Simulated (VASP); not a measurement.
# Li (P6_3/mmc) in VASP: a series of runs, part 2 of 2

VASP 6.6.1.

## 3. Single point, LDA

File INCAR:

```
ALGO = Normal
EDIFF = 1E-6
ENCUT = 750
GGA = CA
GGA_COMPAT = F
ISIF = 2
ISMEAR = -1
LASPH = T
LCHARG = F
LREAL = F
LWAVE = F
NBANDS = 14
NELM = 120
PREC = Accurate
SIGMA = 0.1
```

File KPOINTS:

```
k-points
0
Gamma
  12 12 8
```

File POSCAR:

```
Li
1.0
    2.3835510493      0.0000000000      0.0000000000
   -1.1917755247      2.0642157599      0.0000000000
    0.0000000000      0.0000000000      6.4523126345
Li
4
Direct
    0.0000000000      0.0000000000      0.0000000000
    0.0000000000      0.0000000000      0.5000000000
    0.3333333333      0.6666666667      0.2500000000
    0.6666666667      0.3333333333      0.7500000000
```

Potentials or basis: VASP PAW LDA potentials, release 64 (Li_sv).

Run with:

```console
$ cat potpaw_LDA.64/Li_sv/POTCAR > POTCAR
$ mpirun -np 1 vasp_std > vasp.out
```

OUTCAR:

```text
EDIFF = 1E-6
   ENCUT = 750
   GGA = CA
   ISIF = 2
   ISMEAR = -1
   LASPH = T
   LREAL = F
   NELM = 120
   PREC = Accurate

 ion  position               nearest neighbor table
   1  0.000  0.000  0.000-   3 2.12   4 2.12   4 2.12   3 2.12   4 2.12   3 2.12
   2  0.000  0.000  0.500-   3 2.12   4 2.12   4 2.12   3 2.12   4 2.12   3 2.12
   3  0.333  0.667  0.250-   1 2.12   2 2.12   1 2.12   2 2.12   1 2.12   2 2.12
   4  0.667  0.333  0.750-   1 2.12   2 2.12   1 2.12   2 2.12   1 2.12   2 2.12

  LATTYP: Found a hexagonal cell.
 ALAT       =     2.3835510493
 C/A-ratio  =     2.7070167582

  Lattice vectors:

 A1 = (   2.3835510493,   0.0000000000,   0.0000000000)
 A2 = (  -1.1917755247,   2.0642157599,   0.0000000000)
 A3 = (   0.0000000000,   0.0000000000,   6.4523126345)

Analysis of symmetry for initial positions (statically):
=====================================================================
 Subroutine PRICEL returns:
 Original cell was already a primitive cell.

 Routine SETGRP: Setting up the symmetry group for a
 hexagonal supercell.

 Subroutine GETGRP returns: Found 24 space group operations
 (whereof 12 operations were pure point group operations)
 out of a pool of 24 trial point group operations.

The static configuration has the point symmetry D_3d.
 The point group associated with its full space group is D_6h.

Analysis of symmetry for dynamics (positions and initial velocities):
=====================================================================
 Subroutine PRICEL returns:
 Original cell was already a primitive cell.

 Routine SETGRP: Setting up the symmetry group for a
 hexagonal supercell.

 Subroutine GETGRP returns: Found 24 space group operations
 (whereof 12 operations were pure point group operations)
 out of a pool of 24 trial point group operations.

The dynamic configuration has the point symmetry D_3d.
 The point group associated with its full space group is D_6h.

 Subroutine INISYM returns: Found 24 space group operations
 (whereof 12 operations are pure point group operations),
 and found     1 'primitive' translations

----------------------------------------------------------------------------------------

                                     Primitive cell

  volume of cell :      31.7464

  direct lattice vectors                    reciprocal lattice vectors
     2.383551049  0.000000000  0.000000000     0.419542095  0.242222741  0.000000000
    -1.191775525  2.064215760  0.000000000     0.000000000  0.484445483  0.000000000
     0.000000000  0.000000000  6.452312635     0.000000000  0.000000000  0.154983191

  length of vectors
     2.383551049  2.383551049  6.452312635     0.484445483  0.484445483  0.154983191

  position of ions in fractional coordinates (direct lattice)
     0.000000000  0.000000000  0.000000000
     0.000000000  0.000000000  0.500000000
     0.333333333  0.666666667  0.250000000
     0.666666667  0.333333333  0.750000000

  ion indices of the primitive-cell ions
   primitive index   ion index
                 1           1
                 2           2
                 3           3
                 4           4

[... 54 lines left out ...]
   number of dos      NEDOS =    301   number of ions     NIONS =      4
   total plane-waves  NPLWV =  34560
   dimension x,y,z NGX =    24 NGY =   24 NGZ =   60
   dimension x,y,z NGXF=    48 NGYF=   48 NGZF=  120
   ions per type =               4
   NGX,Y,Z   is equivalent  to a cutoff of  16.74, 16.74, 15.46 a.u.
   NGXF,Y,Z  is equivalent  to a cutoff of  33.48, 33.48, 30.92 a.u.
 SYSTEM =  unknown system
   PREC   = accura    normal or accurate (medium, high low for compatibility)
   ISTART =      0    job   : 0-new  1-cont  2-samecut
   ICHARG =      2    charge: 1-file 2-atom 10-const
   ISPIN  =      1    spin polarized calculation?
   LNONCOLLINEAR =      F non collinear calculations
   LSORBIT =      F    spin-orbit coupling
   LASPH  =      T    aspherical Exc in radial PAW
   ENCUT  =  750.0 eV  55.12 Ry    7.42 a.u.   5.32  5.32 14.41*2*pi/ulx,y,z
   NELM   =    120;   NELMIN=  2; NELMDL= -5     # of ELM steps
   EDIFF  = 0.1E-05   stopping-criterion for ELM
   LREAL  =      F    real-space projection
   EDIFFG = 0.1E-04   stopping-criterion for IOM
   NSW    =      0    number of steps for IOM
   IBRION =     -1    ionic relax: 0-MD 1-quasi-New 2-CG
   NFREE  =      0    steps in history (QN), initial steepest desc. (CG)
   ISIF   =      2    stress and relaxation
   ISYM   =      2    0-nonsym 1-usesym 2-fastsym
   POTIM  = 0.5000    time-step for ionic-motion
   TEBEG  =    0.0;   TEEND  =   0.0 temperature during run
   PSTRESS=    0.0 pullay stress
   NELECT =      12.0000    total number of electrons
   NUPDOWN=      -1.0000    fix difference up-down
   EMIN   =  10.00;   EMAX   =-10.00  energy-range for DOS
   EFERMI =   0.00;   METHOD = LEGACY
   ISMEAR =    -1;   SIGMA  =   0.10  broadening in eV -4-tet -1-fermi 0-gaus
   EFERMI_NEDOS =   21; number of points for ismear=-14 and -15
   IALGO  =     38    algorithm
   IMIX   =      4    mixing-type and parameters
     AMIX     =   0.40;   BMIX     =  1.00
     AMIX_MAG =   1.60;   BMIX_MAG =  1.00
  volume/ion in A,a.u.               =       7.94        53.56
  Fermi-wavevector in a.u.,A,eV,Ry     =   1.183687  2.236844 19.063330  1.401115
  Thomas-Fermi vector in A             =   2.319917
   LORBIT       =      0    0 simple, 1 ext, 2 COOP (PROOUT), +10 PAW based schemes
   GGA     = CA    functional components
   LHFCALC =     F    Hartree Fock is set to
   AEXX    =    0.0000 exact exchange contribution
   IVDW    =     0    specifies the selected vdW correction
   LEPSILON=     F    determine dielectric tensor
   LRPA    =     F    only Hartree local field effects (RPA)
 non-spin polarized calculation
  energy-cutoff  :      750.00
  volume of cell :       31.75
 maximum number of plane-waves:      1516
 NGX is ok and might be reduce to    24

 number of electron      12.0000008 magnetization

 Free energy of the ion-electron system (eV)
  ---------------------------------------------------
  ext. energy  EPLUGINS =         0.00000000
  ---------------------------------------------------
  free energy    TOTEN  =        -4.18875019 eV

  energy without entropy =       -4.14860208  energy(sigma->0) =       -4.16867614

 E-fermi :   4.6643     XC(G=0):  -9.9929

 val. band max:        4.5969483904   @ k =   0.0000   0.0000   0.5000
 cond. band min:       4.6817807154   @ k =   0.3333   0.2500   0.0000
 fundamental gap:      0.0848323250
 Fermi energy:         4.6642508956

 k-point     1 :       0.0000    0.0000    0.0000
  band No.  band energies     occupation
      1     -40.4620      2.00000
      2     -40.1027      2.00000
      3     -40.0834      2.00000
      4     -39.7207      2.00000
      5       0.9272      2.00000
      6       2.4645      2.00000
      7       2.4767      2.00000
      8       6.3435      0.00000
      9      14.3369      0.00000
     10      24.0544      0.00000
     11      24.0544      0.00000
     12      25.2150      0.00000
     13      25.3154      0.00000
     14      25.3274      0.00000
[... 377 lines left out ...]
      1     -40.1570      2.00000
      2     -39.9921      2.00000
      3     -39.9084      2.00000
      4     -39.7467      2.00000
      5       2.3108      2.00000
      6       3.5760      1.99996
      7       4.5125      1.64032
      8       8.9820      0.00000
      9      10.7752      0.00000
     10      14.6312      0.00000
     11      15.8732      0.00000
     12      17.8845      0.00000
     13      18.0173      0.00000
     14      20.4872      0.00000

 [... further k-points ...]

------------------------ aborting loop because EDIFF is reached ----------------------------------------

  FORCE on cell =-STRESS in cart. coord.  units (eV):
  Direction    XX          YY          ZZ          XY          YZ          ZX
  --------------------------------------------------------------------------------------
  -------------------------------------------------------------------------------------
  Total       10.7688008     10.7688008     10.7852359     -0.0000000     -0.0000000      0.0000000
  in kB      543.4792600    543.4792600    544.3087062     -0.0000000     -0.0000000      0.0000000
  external PRESSURE =     543.7557421 kB  Pullay stress =       0.0000000 kB

 VOLUME and BASIS-vectors are now :
 -----------------------------------------------------------------------------
  energy-cutoff  :      750.00
  volume of cell :       31.75
      direct lattice vectors                 reciprocal lattice vectors
     2.383551049  0.000000000  0.000000000     0.419542095  0.242222741  0.000000000
    -1.191775525  2.064215760  0.000000000     0.000000000  0.484445483  0.000000000
     0.000000000  0.000000000  6.452312635     0.000000000  0.000000000  0.154983191

 POSITION                                       TOTAL-FORCE (eV/Angst)
 -----------------------------------------------------------------------------------
      0.00000      0.00000      0.00000        -0.000000      0.000000     -0.000000
      0.00000      0.00000      3.22616        -0.000000      0.000000     -0.000000
     -0.00000      1.37614      1.61308         0.000000     -0.000000     -0.000000
      1.19178      0.68807      4.83923        -0.000000     -0.000000      0.000000
 -----------------------------------------------------------------------------------
    total drift:                               -0.000000      0.000000      0.000000

  FREE ENERGIE OF THE ION-ELECTRON SYSTEM (eV)
  ---------------------------------------------------
  free  energy   TOTEN  =        -4.1887501932 eV

  energy  without entropy=       -4.1486020808  energy(sigma->0) =       -4.16867614
```

OSZICAR:

```text
N       E                     dE             d eps       ncg     rms          rms(c)
DAV:   1     0.673430896996E+02    0.67343E+02   -0.62015E+03  2660   0.117E+03
DAV:   2     0.535217066289E+01   -0.61991E+02   -0.58773E+02  3466   0.252E+02
DAV:   3    -0.380722104194E+01   -0.91594E+01   -0.88906E+01  4768   0.599E+01
DAV:   4    -0.402395859785E+01   -0.21674E+00   -0.21528E+00  3374   0.119E+01
DAV:   5    -0.402851433059E+01   -0.45557E-02   -0.45540E-02  4128   0.128E+00    0.287E+00
DAV:   6    -0.412560266987E+01   -0.97088E-01   -0.18677E-02  3922   0.811E-01    0.186E+00
DAV:   7    -0.418889451985E+01   -0.63292E-01   -0.50708E-02  3956   0.139E+00    0.102E-01
DAV:   8    -0.418873661263E+01    0.15791E-03   -0.18215E-03  3600   0.337E-01    0.102E-02
DAV:   9    -0.418875036919E+01   -0.13757E-04   -0.14134E-04  3710   0.107E-01    0.850E-03
DAV:  10    -0.418875019322E+01    0.17597E-06   -0.35365E-06  3348   0.164E-02
   1 F= -.41887502E+01 E0= -.41686761E+01  d E =-.401481E-01
```

stdout:

```text
POSCAR found type information on POSCAR Li
 POSCAR found :  1 types and       4 ions
 scaLAPACK will be used
 LDA part: xc-table for (Slater(with rela. corr.)+CA(PZ))
 , standard interpolation
 POSCAR, INCAR and KPOINTS ok, starting setup
 FFT: planning ... GRIDC
 FFT: planning ... GRID_SOFT
 FFT: planning ... GRID
 WAVECAR not read
 entering main loop
```

Run time: 32 s. Hardware: 1 thread of Intel Xeon 8481C, shared host; peak memory 0.17 GiB.

What came out:

| Item | Value |
| --- | --- |
| Free energy | -4.1888 eV |
| Pressure | 54.4 GPa |
| Band gap on the k mesh | zero (bands 6 and 7 overlap by 3.46 eV) |

Levels at points of the mesh, in eV from the Fermi level:
```
           k point  band 2  band 3  band 4  band 5  band 6  band 7  band 8  band 9  band 10  band 11
(0.00, 0.00, 0.00)  -44.77  -44.75  -44.38   -3.74   -2.20   -2.19    1.68    9.67    19.39    19.39
(0.50, 0.00, 0.00)  -44.58  -44.56  -44.45   -1.27    0.34    0.52    2.25    7.39     8.11     9.81
(0.00, 0.00, 0.50)  -45.02  -44.49  -44.49   -3.38   -3.38   -0.07   -0.07   13.29    13.29    19.95
(0.50, 0.00, 0.50)  -44.65  -44.49  -44.49   -0.82   -0.82    1.80    1.80    8.08     8.08     9.21
```

Caveat: the cell stands under pressure.

The gap in the log of VASP goes by the Fermi energy; the results here count the filled bands.